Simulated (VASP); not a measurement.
# In3Se2 (P-4m2) in VASP: single point with PBE

Aim: the single point of In3Se2 with PBE.

All numbers are computed with VASP 6.6.1; they aren't measurements. Logs are shortened: lines on timing, memory, paths and dates and some standing lists are left out, and cuts for length are marked.

### Step 1. The cell of the first run

The structure is tetragonal, space group P-4m2 (No. 115). Conventional cell: a = 4.108 Å, b = 4.108 Å, c = 8.614 Å, α = 90.00°, β = 90.00°, γ = 90.00°. In (site symmetry -4m2) has 4 Se at 2.68 Å within 3.5 Å. In (site symmetry 2mm) has 5 Se at 3.29 to 3.61 Å and 10 In at 3.56 to 4.11 Å within 4.3 Å. Within 3.7 Å of Se (site symmetry 2mm) lie 7 In at 2.68 to 3.61 Å.

The cell was generated, and may not be a known phase.

### Step 2. Single point, PBE

Input file INCAR:

```
SYSTEM = In3Se2
  ALGO = Normal
  EDIFF = 1E-6
  ENCUT = 500
  GGA = PE
  GGA_COMPAT = .FALSE.
  ISIF = 2
  ISMEAR = 0
  LASPH = .TRUE.
  LCHARG = .FALSE.
  LREAL = .FALSE.
  LWAVE = .FALSE.
  NBANDS = 34
  NELM = 120
  PREC = Accurate
  SIGMA = 0.2
```

Input file KPOINTS:

```
k-points
0
G
  4 4 2
  0 0 0
```

Input file POSCAR:

```
In3Se2
1.0
    4.1081695390      0.0000000000      0.0000000000
    0.0000000000      4.1081695390      0.0000000000
    0.0000000000      0.0000000000      8.6144335867
In Se
3 2
Direct
    0.0000000000      0.0000000000      0.0000000000
    0.5000000000      0.0000000000      0.6196822799
    0.0000000000      0.5000000000      0.3803177201
    0.5000000000      0.0000000000      0.2003210252
    0.0000000000      0.5000000000      0.7996789748
```

Potentials or basis: VASP PAW PBE potentials, release 64 (In_d, Se).

Started as:

```sh
$ cat potpaw_PBE.64/In_d/POTCAR potpaw_PBE.64/Se/POTCAR > POTCAR
$ mpirun -np 1 vasp_std > vasp.out
```

OUTCAR:

```text
SYSTEM = In3Se2
   EDIFF = 1E-6
   ENCUT = 500
   GGA = PE
   ISIF = 2
   ISMEAR = 0
   LASPH = .TRUE.
   LREAL = .FALSE.
   NELM = 120
   PREC = Accurate

 ion  position               nearest neighbor table
   1  0.000  0.000  0.000-   4 2.68   5 2.68   5 2.68   4 2.68   3 3.87   2 3.87   2 3.87   3 3.87

   2  0.500  0.000  0.620-   5 3.29   5 3.29   5 3.29   5 3.29   3 3.56   3 3.56   3 3.56   3 3.56
                             1 3.87   1 3.87
   3  0.000  0.500  0.380-   4 3.29   4 3.29   4 3.29   4 3.29   2 3.56   2 3.56   2 3.56   2 3.56
                             1 3.87   1 3.87
   4  0.500  0.000  0.200-   1 2.68   1 2.68   3 3.29   3 3.29   3 3.29   3 3.29
   5  0.000  0.500  0.800-   1 2.68   1 2.68   2 3.29   2 3.29   2 3.29   2 3.29

  LATTYP: Found a simple tetragonal cell.
 ALAT       =     4.1081695390
 C/A-ratio  =     2.0969031353

  Lattice vectors:

 A1 = (   4.1081695390,   0.0000000000,   0.0000000000)
 A2 = (   0.0000000000,   4.1081695390,   0.0000000000)
 A3 = (   0.0000000000,   0.0000000000,   8.6144335867)

Analysis of symmetry for initial positions (statically):
=====================================================================
 Subroutine PRICEL returns:
 Original cell was already a primitive cell.

 Routine SETGRP: Setting up the symmetry group for a
 simple tetragonal supercell.

 Subroutine GETGRP returns: Found  8 space group operations
 (whereof  8 operations were pure point group operations)
 out of a pool of 16 trial point group operations.

The static configuration has the point symmetry D_2d.

Analysis of symmetry for dynamics (positions and initial velocities):
=====================================================================
 Subroutine PRICEL returns:
 Original cell was already a primitive cell.

 Routine SETGRP: Setting up the symmetry group for a
 simple tetragonal supercell.

 Subroutine GETGRP returns: Found  8 space group operations
 (whereof  8 operations were pure point group operations)
 out of a pool of 16 trial point group operations.

The dynamic configuration has the point symmetry D_2d.

 Subroutine INISYM returns: Found  8 space group operations
 (whereof  8 operations are pure point group operations),
 and found     1 'primitive' translations

[... 86 lines left out ...]
   NELM   =    120;   NELMIN=  2; NELMDL= -5     # of ELM steps
   EDIFF  = 0.1E-05   stopping-criterion for ELM
   LREAL  =      F    real-space projection
   EDIFFG = 0.1E-04   stopping-criterion for IOM
   NSW    =      0    number of steps for IOM
   IBRION =     -1    ionic relax: 0-MD 1-quasi-New 2-CG
   NFREE  =      0    steps in history (QN), initial steepest desc. (CG)
   ISIF   =      2    stress and relaxation
   ISYM   =      2    0-nonsym 1-usesym 2-fastsym
   POTIM  = 0.5000    time-step for ionic-motion
   TEBEG  =    0.0;   TEEND  =   0.0 temperature during run
   PSTRESS=    0.0 pullay stress
   NELECT =      51.0000    total number of electrons
   NUPDOWN=      -1.0000    fix difference up-down
   EMIN   =  10.00;   EMAX   =-10.00  energy-range for DOS
   EFERMI =   0.00;   METHOD = LEGACY
   ISMEAR =     0;   SIGMA  =   0.20  broadening in eV -4-tet -1-fermi 0-gaus
   EFERMI_NEDOS =   21; number of points for ismear=-14 and -15
   IALGO  =     38    algorithm
   IMIX   =      4    mixing-type and parameters
     AMIX     =   0.40;   BMIX     =  1.00
     AMIX_MAG =   1.60;   BMIX_MAG =  1.00
  volume/ion in A,a.u.               =      29.08       196.22
  Fermi-wavevector in a.u.,A,eV,Ry     =   1.154579  2.181838 18.137290  1.333053
  Thomas-Fermi vector in A             =   2.291215
   LORBIT       =      0    0 simple, 1 ext, 2 COOP (PROOUT), +10 PAW based schemes
   GGA     = PE    functional components
   LHFCALC =     F    Hartree Fock is set to
   AEXX    =    0.0000 exact exchange contribution
   IVDW    =     0    specifies the selected vdW correction
   LEPSILON=     F    determine dielectric tensor
   LRPA    =     F    only Hartree local field effects (RPA)
 non-spin polarized calculation
 Gauss-broadening in eV      SIGMA  =   0.20
  energy-cutoff  :      500.00
  volume of cell :      145.39
 maximum number of plane-waves:      3720
 NGX is ok and might be reduce to    30
   NGX = 15   NGY = 15   NGZ = 31

 number of electron      50.9999978 magnetization

 Free energy of the ion-electron system (eV)
  ---------------------------------------------------
  ext. energy  EPLUGINS =         0.00000000
  ---------------------------------------------------
  free energy    TOTEN  =       -16.07697079 eV

  energy without entropy =      -16.03218505  energy(sigma->0) =      -16.05457792

 E-fermi :   5.0548     XC(G=0):  -9.2449

 val. band max:        5.0189006591   @ k =   0.2500   0.2500   0.0000
 cond. band min:       5.0579886515   @ k =   0.0000   0.0000   0.5000
 fundamental gap:      0.0390879924
 Fermi energy:         5.0547966436

 k-point     1 :       0.0000    0.0000    0.0000
  band No.  band energies     occupation
      1     -10.1104      2.00000
      2      -9.9209      2.00000
      3      -9.9209      2.00000
      4      -9.8849      2.00000
      5      -9.8233      2.00000
      6      -9.6391      2.00000
[... 433 lines left out ...]
     33      10.7331      0.00000
     34      10.7331      0.00000

------------------------ aborting loop because EDIFF is reached ----------------------------------------

  FORCE on cell =-STRESS in cart. coord.  units (eV):
  Direction    XX          YY          ZZ          XY          YZ          ZX
  --------------------------------------------------------------------------------------
  -------------------------------------------------------------------------------------
  Total        0.1346318      0.1346318      0.6947780      0.0000000     -0.0000000      0.0000000
  in kB        1.4836611      1.4836611      7.6565511      0.0000000     -0.0000000      0.0000000
  external PRESSURE =       3.5412911 kB  Pullay stress =       0.0000000 kB

 VOLUME and BASIS-vectors are now :
 -----------------------------------------------------------------------------
  energy-cutoff  :      500.00
  volume of cell :      145.39
      direct lattice vectors                 reciprocal lattice vectors
     4.108169539  0.000000000  0.000000000     0.243417413  0.000000000  0.000000000
     0.000000000  4.108169539  0.000000000     0.000000000  0.243417413  0.000000000
     0.000000000  0.000000000  8.614433587     0.000000000  0.000000000  0.116084243

 POSITION                                       TOTAL-FORCE (eV/Angst)
 -----------------------------------------------------------------------------------
      0.00000      0.00000      0.00000         0.000000      0.000000     -0.000000
      2.05408      0.00000      5.33821        -0.000000      0.000000     -0.054121
      0.00000      2.05408      3.27622         0.000000      0.000000      0.054121
      2.05408      0.00000      1.72565         0.000000      0.000000      0.072779
      0.00000      2.05408      6.88878         0.000000      0.000000     -0.072779
 -----------------------------------------------------------------------------------
    total drift:                                0.000000      0.000000      0.000000

  FREE ENERGIE OF THE ION-ELECTRON SYSTEM (eV)
  ---------------------------------------------------
  free  energy   TOTEN  =       -16.0769707887 eV

  energy  without entropy=      -16.0321850508  energy(sigma->0) =      -16.05457792
```

OSZICAR:

```text
N       E                     dE             d eps       ncg     rms          rms(c)
DAV:   1     0.477918054425E+03    0.47792E+03   -0.22382E+04   816   0.166E+03
DAV:   2     0.429596367672E+02   -0.43496E+03   -0.42155E+03   832   0.428E+02
DAV:   3    -0.132380173797E+02   -0.56198E+02   -0.54715E+02   968   0.167E+02
DAV:   4    -0.164732188628E+02   -0.32352E+01   -0.32099E+01   966   0.399E+01
DAV:   5    -0.166231357063E+02   -0.14992E+00   -0.14984E+00  1242   0.805E+00    0.586E+00
DAV:   6    -0.160925317115E+02    0.53060E+00   -0.78663E-01  1154   0.121E+01    0.356E+00
DAV:   7    -0.160819193260E+02    0.10612E-01   -0.48880E-01  1246   0.393E+00    0.104E+00
DAV:   8    -0.160769639772E+02    0.49553E-02   -0.62255E-02  1184   0.226E+00    0.474E-01
DAV:   9    -0.160767762068E+02    0.18777E-03   -0.70068E-03  1182   0.663E-01    0.162E-01
DAV:  10    -0.160769277316E+02   -0.15152E-03   -0.10356E-03  1228   0.179E-01    0.139E-01
DAV:  11    -0.160769662102E+02   -0.38479E-04   -0.17827E-04  1030   0.140E-01    0.282E-02
DAV:  12    -0.160769704941E+02   -0.42839E-05   -0.21568E-05  1052   0.254E-02    0.898E-03
DAV:  13    -0.160769707887E+02   -0.29465E-06   -0.34216E-06   748   0.945E-03
   1 F= -.16076971E+02 E0= -.16054578E+02  d E =-.447857E-01
```

Run time: 1.8 min. Hardware: 1 thread of Intel Xeon 8481C, shared host; peak memory 0.23 GiB.

Results:

| Quantity | Value |
| --- | --- |
| Free energy | -16.0770 eV |
| Pressure | 0.4 GPa |
| Largest force | 0.073 eV/Å |
| Band gap on the k mesh | zero (an odd number of electrons rules out a gap without spin polarisation) |

Forces on the atoms (eV/Å):
```
In   0.000  0.000  0.000
In   0.000  0.000 -0.054
In   0.000  0.000  0.054
Se   0.000  0.000  0.073
Se   0.000  0.000 -0.073
```

Stress tensor (GPa, compression positive):
```
0.15 0.00 0.00
0.00 0.15 0.00
0.00 0.00 0.77
```

Levels at points of the mesh, in eV from the Fermi level:
```
           k point  band 22  band 23  band 24  band 25  band 26  band 27  band 28  band 29
(0.00, 0.00, 0.00)    -2.89    -1.79    -1.79    -1.66     0.40     2.12     2.23     2.43
(0.50, 0.00, 0.00)    -2.37    -1.88    -1.41    -1.23    -0.73     1.13     2.93     3.28
(0.50, 0.50, 0.00)    -3.83    -3.28    -3.28    -3.14    -1.57     0.06     1.99     1.99
(0.00, 0.00, 0.50)    -2.82    -1.93    -1.93    -1.50     0.00     1.06     2.89     2.89
(0.50, 0.00, 0.50)    -3.40    -2.47    -2.37    -1.41     0.69     1.70     2.04     3.16
(0.50, 0.50, 0.50)    -3.62    -3.44    -2.62    -2.62    -0.22     0.07     0.45     0.67
```

Caveat: the k points lie up to 0.38 Å⁻¹ apart, too coarse for converged energies and pressures of a metal; spin-orbit coupling is left out, which moves the levels of the heavy elements.

The gap in the log of VASP goes by the Fermi energy; the results here count the filled bands.